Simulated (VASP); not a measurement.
# Y in VASP: single point with PBE+D3(BJ)

Aim: the single point of Y with PBE+D3(BJ).

Everything below comes from runs of VASP 6.6.1. Logs are shortened: lines on timing, memory, paths and dates and some standing lists are left out, and cuts for length are marked.

### 1 The cell of the first run

The cell holds a slab with vacuum, 3 atoms: a = 3.599 Å, b = 3.599 Å, c = 23.918 Å, α = 90.00°, β = 90.00°, γ = 120.00°.

### 2 Single point, PBE+D3(BJ)

Input file INCAR:

```
SYSTEM = Y
  ALGO = Normal
  DIPOL = 0.5 0.5 0.409
  EDIFF = 1E-6
  ENCUT = 400
  GGA = PE
  GGA_COMPAT = .False.
  IDIPOL = 3
  ISIF = 2
  ISMEAR = 1
  IVDW = 12
  LASPH = .True.
  LCHARG = .False.
  LDIPOL = .True.
  LREAL = .False.
  LWAVE = .False.
  NBANDS = 24
  NELM = 120
  NELMDL = -8
  PREC = Accurate
  SIGMA = 0.1
```

Input file KPOINTS:

```
k-points
0
Gamma
  12 12 1
  0 0 0
```

Input file POSCAR:

```
Y
1.0
    3.5986149627      0.0000000000      0.0000000000
   -1.7993074814      3.1164919761      0.0000000000
    0.0000000000      0.0000000000     23.9178377611
Y
3
Direct
    0.6666666667      0.3333333333      0.2926685961
    0.3333333333      0.6666666667      0.4074228344
    0.6666666667      0.3333333333      0.5276855508
```

Potentials or basis: VASP PAW PBE potentials, release 64 (Y_sv).

Started as:

```sh
$ cat potpaw_PBE.64/Y_sv/POTCAR > POTCAR
$ mpirun -np 1 vasp_std > vasp.out
```

OUTCAR:

```text
SYSTEM = Y
   EDIFF = 1E-6
   ENCUT = 400
   GGA = PE
   ISIF = 2
   ISMEAR = 1
   IVDW = 12
   LASPH = .True.
   LREAL = .False.
   NELM = 120
   NELMDL = -8
   PREC = Accurate
 IVDW          = 12

 ion  position               nearest neighbor table
   1  0.667  0.333  0.293-   2 3.44   2 3.44   2 3.44
   2  0.333  0.667  0.407-   1 3.44   1 3.44   1 3.44   3 3.55   3 3.55   3 3.55
   3  0.667  0.333  0.528-   2 3.55   2 3.55   2 3.55

  LATTYP: Found a hexagonal cell.
 ALAT       =     3.5986149627
 C/A-ratio  =     6.6464009095

  Lattice vectors:

 A1 = (   3.5986149627,   0.0000000000,   0.0000000000)
 A2 = (  -1.7993074814,   3.1164919761,   0.0000000000)
 A3 = (   0.0000000000,   0.0000000000,  23.9178377611)

Analysis of symmetry for initial positions (statically):
=====================================================================
 Subroutine PRICEL returns:
 Original cell was already a primitive cell.

 Routine SETGRP: Setting up the symmetry group for a
 hexagonal supercell.

 Subroutine GETGRP returns: Found  6 space group operations
 (whereof  6 operations were pure point group operations)
 out of a pool of 24 trial point group operations.

The static configuration has the point symmetry C_3v.

Analysis of symmetry for dynamics (positions and initial velocities):
=====================================================================
 Subroutine PRICEL returns:
 Original cell was already a primitive cell.

 Routine SETGRP: Setting up the symmetry group for a
 hexagonal supercell.

 Subroutine GETGRP returns: Found  6 space group operations
 (whereof  6 operations were pure point group operations)
 out of a pool of 24 trial point group operations.

The dynamic configuration has the point symmetry C_3v.

 Subroutine INISYM returns: Found  6 space group operations
 (whereof  6 operations are pure point group operations),
 and found     1 'primitive' translations

----------------------------------------------------------------------------------------

                                     Primitive cell

  volume of cell :     268.2399

  direct lattice vectors                    reciprocal lattice vectors
     3.598614963  0.000000000  0.000000000     0.277884689  0.160436800  0.000000000
    -1.799307481  3.116491976  0.000000000     0.000000000  0.320873600  0.000000000
     0.000000000  0.000000000 23.917837761     0.000000000  0.000000000  0.041809799

  length of vectors
     3.598614963  3.598614963 23.917837761     0.320873600  0.320873600  0.041809799

  position of ions in fractional coordinates (direct lattice)
     0.666666667  0.333333333  0.292668596
     0.333333333  0.666666667  0.407422834
     0.666666667  0.333333333  0.527685551

  ion indices of the primitive-cell ions
   primitive index   ion index
                 1           1
                 2           2
                 3           3

----------------------------------------------------------------------------------------

 KPOINTS: k-points

Automatic generation of k-mesh.
 Grid dimensions read from file:
 generate k-points for:   12   12    1

 Generating k-lattice:

  Cartesian coordinates                     Fractional coordinates (reciprocal lattice)
     0.023157057  0.013369733  0.000000000     0.083333333  0.000000000  0.000000000
     0.000000000  0.026739467  0.000000000     0.000000000  0.083333333  0.000000000
     0.000000000  0.000000000  0.041809799     0.000000000  0.000000000  1.000000000

  Length of vectors
     0.026739467  0.026739467  0.041809799

  Shift w.r.t. Gamma in fractional coordinates (k-lattice)
     0.000000000  0.000000000  0.000000000

 Subroutine IBZKPT returns following result:
 ===========================================

 Found     19 irreducible k-points:

 Following reciprocal coordinates:
            Coordinates               Weight
  0.000000  0.000000  0.000000      1.000000
  0.083333 -0.000000  0.000000      6.000000
  0.166667  0.000000  0.000000      6.000000
  0.250000  0.000000  0.000000      6.000000
  0.333333 -0.000000  0.000000      6.000000
  0.416667  0.000000  0.000000      6.000000
[... 11 lines left out ...]
  0.333333  0.250000  0.000000     12.000000
  0.333333  0.333333  0.000000      2.000000
   k-points           NKPTS =     19   k-points in BZ     NKDIM =     19   number of bands    NBANDS=     24
   number of dos      NEDOS =    301   number of ions     NIONS =      3
   total plane-waves  NPLWV =  92160
   dimension x,y,z NGX =    24 NGY =   24 NGZ =  160
   dimension x,y,z NGXF=    48 NGYF=   48 NGZF=  320
   ions per type =               3
   NGX,Y,Z   is equivalent  to a cutoff of  11.09, 11.09, 11.12 a.u.
   NGXF,Y,Z  is equivalent  to a cutoff of  22.17, 22.17, 22.24 a.u.
 SYSTEM =  Y
   PREC   = accura    normal or accurate (medium, high low for compatibility)
   ISTART =      0    job   : 0-new  1-cont  2-samecut
   ICHARG =      2    charge: 1-file 2-atom 10-const
   ISPIN  =      1    spin polarized calculation?
   LNONCOLLINEAR =      F non collinear calculations
   LSORBIT =      F    spin-orbit coupling
   LASPH  =      T    aspherical Exc in radial PAW
   ENCUT  =  400.0 eV  29.40 Ry    5.42 a.u.   5.87  5.87 39.00*2*pi/ulx,y,z
   NELM   =    120;   NELMIN=  2; NELMDL= -8     # of ELM steps
   EDIFF  = 0.1E-05   stopping-criterion for ELM
   LREAL  =      F    real-space projection
   EDIFFG = 0.1E-04   stopping-criterion for IOM
   NSW    =      0    number of steps for IOM
   IBRION =     -1    ionic relax: 0-MD 1-quasi-New 2-CG
   NFREE  =      0    steps in history (QN), initial steepest desc. (CG)
   ISIF   =      2    stress and relaxation
   ISYM   =      2    0-nonsym 1-usesym 2-fastsym
   POTIM  = 0.5000    time-step for ionic-motion
   TEBEG  =    0.0;   TEEND  =   0.0 temperature during run
   PSTRESS=    0.0 pullay stress
   NELECT =      33.0000    total number of electrons
   NUPDOWN=      -1.0000    fix difference up-down
   EMIN   =  10.00;   EMAX   =-10.00  energy-range for DOS
   EFERMI =   0.00;   METHOD = LEGACY
   ISMEAR =     1;   SIGMA  =   0.10  broadening in eV -4-tet -1-fermi 0-gaus
   EFERMI_NEDOS =   21; number of points for ismear=-14 and -15
   IALGO  =     38    algorithm
   IMIX   =      4    mixing-type and parameters
     AMIX     =   0.40;   BMIX     =  1.00
     AMIX_MAG =   1.60;   BMIX_MAG =  1.00
  volume/ion in A,a.u.               =      89.41       603.39
  Fermi-wavevector in a.u.,A,eV,Ry     =   0.814214  1.538641  9.019899  0.662944
  Thomas-Fermi vector in A             =   1.924080
   LORBIT       =      0    0 simple, 1 ext, 2 COOP (PROOUT), +10 PAW based schemes
   GGA     = PE    functional components
   LHFCALC =     F    Hartree Fock is set to
   AEXX    =    0.0000 exact exchange contribution
   IVDW    =    12    specifies the selected vdW correction
   LEPSILON=     F    determine dielectric tensor
   LRPA    =     F    only Hartree local field effects (RPA)
 non-spin polarized calculation
 Methfessel and Paxton  Order N= 1 SIGMA  =   0.10
  energy-cutoff  :      400.00
  volume of cell :      268.24
 maximum number of plane-waves:      4906
 NGX is ok and might be reduce to    24

 dipolmoment           0.000000      0.000000     -0.001402 electrons x Angstroem

 number of electron      32.9999996 magnetization

 dipolmoment           0.000000      0.000000      0.003878 electrons x Angstroem

 Free energy of the ion-electron system (eV)
  ---------------------------------------------------
  ext. energy  EPLUGINS =         0.00000000
  ---------------------------------------------------
  free energy    TOTEN  =       -17.87969038 eV

  energy without entropy =      -17.88529762  energy(sigma->0) =      -17.88155946

 E-fermi :  -0.8334     XC(G=0):  -4.1714

 val. band max:       -0.8767403164   @ k =   0.2500   0.0000   0.0000
 cond. band min:      -0.8318916569   @ k =   0.2500   0.0000   0.0000
 fundamental gap:      0.0448486595
 Fermi energy:        -0.8334008211

 k-point     1 :       0.0000    0.0000    0.0000
  band No.  band energies     occupation
      1     -43.9234      2.00000
      2     -43.7954      2.00000
      3     -43.1481      2.00000
      4     -23.9940      2.00000
      5     -23.8767      2.00000
      6     -23.6644      2.00000
[... 16 lines left out ...]
     23       0.9228     -0.00000
     24       1.2963      0.00000

 k-point     2 :       0.0833   -0.0000    0.0000
  band No.  band energies     occupation
      1     -43.9207      2.00000
      2     -43.7926      2.00000
      3     -43.1454      2.00000
      4     -23.9878      2.00000
      5     -23.8727      2.00000
      6     -23.6932      2.00000
[... 16 lines left out ...]
     23       1.0011     -0.00000
     24       1.2350      0.00000

 k-point     3 :       0.1667    0.0000    0.0000
  band No.  band energies     occupation
      1     -43.9133      2.00000
      2     -43.7850      2.00000
      3     -43.1382      2.00000
      4     -23.9713      2.00000
      5     -23.8623      2.00000
      6     -23.7703      2.00000
[... 16 lines left out ...]
     23       1.1828      0.00000
     24       1.3923      0.00000
[... 379 lines left out ...]
 k-point    18 :       0.3333    0.2500    0.0000
  band No.  band energies     occupation
      1     -43.8791      2.00000
      2     -43.7500      2.00000
      3     -43.1046      2.00000
      4     -24.0048      2.00000
      5     -23.9070      2.00000
      6     -23.8984      2.00000
[... 16 lines left out ...]
     23       1.6793      0.00000
     24       2.4485      0.00000

 k-point    19 :       0.3333    0.3333    0.0000
  band No.  band energies     occupation
      1     -43.8777      2.00000
      2     -43.7486      2.00000
      3     -43.1033      2.00000
      4     -23.9592      2.00000
      5     -23.9499      2.00000
      6     -23.9021      2.00000
[... 16 lines left out ...]
     23       1.8108      0.00000
     24       2.4944      0.00000

------------------------ aborting loop because EDIFF is reached ----------------------------------------

 vacuum level on the upper side and lower side of the slab       (xc-potential included)        -0.126        -0.196

 Edisp (eV)   -0.71707

 E8    (eV) :    -0.3926

  FORCE on cell =-STRESS in cart. coord.  units (eV):
  Direction    XX          YY          ZZ          XY          YZ          ZX
  --------------------------------------------------------------------------------------
  -------------------------------------------------------------------------------------
  Total      -1.13056    -1.13056    -0.58578     0.00000    -0.00000     0.00000
  in kB      -6.75276    -6.75276    -3.49885     0.00000    -0.00000     0.00000
  external pressure =       -5.67 kB  Pullay stress =        0.00 kB

 VOLUME and BASIS-vectors are now :
 -----------------------------------------------------------------------------
  energy-cutoff  :      400.00
  volume of cell :      268.24
      direct lattice vectors                 reciprocal lattice vectors
     3.598614963  0.000000000  0.000000000     0.277884689  0.160436800  0.000000000
    -1.799307481  3.116491976  0.000000000     0.000000000  0.320873600  0.000000000
     0.000000000  0.000000000 23.917837761     0.000000000  0.000000000  0.041809799

 POSITION                                       TOTAL-FORCE (eV/Angst)
 -----------------------------------------------------------------------------------
      1.79931      1.03883      7.00000        -0.000000      0.000000     -0.025357
     -0.00000      2.07766      9.74467        -0.000000      0.000000      0.244826
      1.79931      1.03883     12.62110         0.000000     -0.000000     -0.219470
 -----------------------------------------------------------------------------------
    total drift:                               -0.000000      0.000000      0.000094

  FREE ENERGIE OF THE ION-ELECTRON SYSTEM (eV)
  ---------------------------------------------------
  free  energy   TOTEN  =       -18.5967641263 eV

  energy  without entropy=      -18.6023713642  energy(sigma->0) =      -18.59863321

 vacuum level on the upper side and lower side of the slab         2.324         2.252
```

Wall time 4.5 min (1 thread of Intel Xeon 8481C, shared host); peak memory 0.32 GiB.

What came out:

| Item | Value |
| --- | --- |
| Free energy | -18.5968 eV |
| Largest force | 0.245 eV/Å |
| Band gap on the k mesh | zero (an odd number of electrons rules out a gap without spin polarisation) |
| Dispersion energy per atom | -0.239 eV |

Forces in eV/Å, atoms in the order of the input:
```
Y    0.000  0.000 -0.025
Y    0.000  0.000  0.245
Y    0.000  0.000 -0.219
```

The gap in the log of VASP goes by the Fermi energy; the results here count the filled bands.